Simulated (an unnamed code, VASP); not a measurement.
BaTiO3: VASP beside the unnamed code

File POSCAR:

```
BaTiO3
1.0
    2.8276681575      1.6325549719      2.3177316080
   -2.8276681575      1.6325549719      2.3177316080
    0.0000000000     -3.2651099438      2.3177316080
Ba Ti O
1 1 3
Direct
    0.0000000000      0.0000000000      0.0000000000
    0.5140000000      0.5140000000      0.5140000000
    0.4916000000      0.4916000000      0.9815000000
    0.4916000000      0.9815000000      0.4916000000
    0.9815000000      0.4916000000      0.4916000000
```

Contents of INCAR.step1:

```
SYSTEM = BaTiO3
ALGO = Normal ; EDIFF = 1E-4
ENCUT = 520 ; GGA = PE
ISMEAR = -1 ; LASPH = .TRUE.
LCHARG = .FALSE. ; LREAL = .FALSE.
LWAVE = .TRUE. ; NBANDS = 28
NELM = 100 ; PREC = Accurate
SIGMA = 0.15
```

Contents of INCAR.step2:

```
SYSTEM = BaTiO3
ALGO = Normal ; EDIFF = 1E-6
ENCUT = 520 ; ISIF = 2
ISMEAR = -1 ; ISTART = 1
LASPH = .TRUE. ; LCHARG = .FALSE.
LMIXTAU = .TRUE. ; LREAL = .FALSE.
LWAVE = .FALSE. ; METAGGA = R2SCAN
NBANDS = 28 ; NELM = 100
PREC = Accurate ; SIGMA = 0.15
```

File KPOINTS:

```
k-points
0
G
  6 6 6
  0 0 0
```

Input for the unnamed code:

```yaml
crystal:
  lattice:
    - [2.8276681575, 1.6325549719, 2.317731608]
    - [-2.8276681575, 1.6325549719, 2.317731608]
    - [0.0, -3.2651099438, 2.317731608]
  atoms:
    - { symbol: Ba, position: [0.0, 0.0, 0.0] }
    - { symbol: Ti, position: [0.514, 0.514, 0.514] }
    - { symbol: O, position: [0.4916, 0.4916, 0.9815] }
    - { symbol: O, position: [0.4916, 0.9815, 0.4916] }
    - { symbol: O, position: [0.9815, 0.4916, 0.4916] }
basis:
  ecutwfc: 500
kpoints:
  mp_grid: { grid: [6, 6, 6] }
hamiltonian:
  xc: r2scan
scf:
  occupations: { method: fermi_dirac, width: 0.15 }
output:
  forces: true
  stress: true
  eigenvalues: true
```

Alike in both runs: task single point; functional r2SCAN; k mesh 6 × 6 × 6; occupations fermi-dirac, width 0.15 eV; no spin polarisation.

```csv
,VASP,unnamed code
version,VASP 6.6.1,unnamed code
potentials or method,"VASP PAW PBE potentials, release 64 (Ba_sv, Ti_sv, O)","scalar-relativistic, plane waves, PAW"
plane-wave cutoff (eV),520,500
valence electrons in the cell,40,40
```

The unnamed code gave:

- gap on the k mesh at the Fermi level (eV): 2.77
- least direct gap on the mesh (eV): 3.13
- pressure (GPa): 1.9
- traceless stress, the component that is largest in VASP (GPa): -0.11
- rms of the force components (eV/Å): 0.053

**Question.** Estimate VASP's values.

**Answer.** gap on the k mesh at the Fermi level (eV): 2.75; least direct gap on the mesh (eV): 3.14; pressure (GPa): 3.9; traceless stress, the component that is largest in VASP (GPa): -0.18; rms of the force components (eV/Å): 0.095.

VASP's potentials were made for PBE, not for r2SCAN. Atom by atom the forces differ by 0.061 eV/Å (rms over components).

Neither program's run includes spin-orbit coupling.

Run times:

- unnamed code: 16 s of wall time on 1 thread of an Intel Xeon Platinum 8259CL (Skylake/Cascade Lake), started by `dft run input.yaml --threads 1 --pin off --max-ram 2560MiB --backend cpu --events-out ev --progress --plain --runs-dir out`.

Each time is that of a single run on a shared host, so it is rough. A time includes anything else that the run computed. The unnamed code was a development build. These times show the scale of the cost.
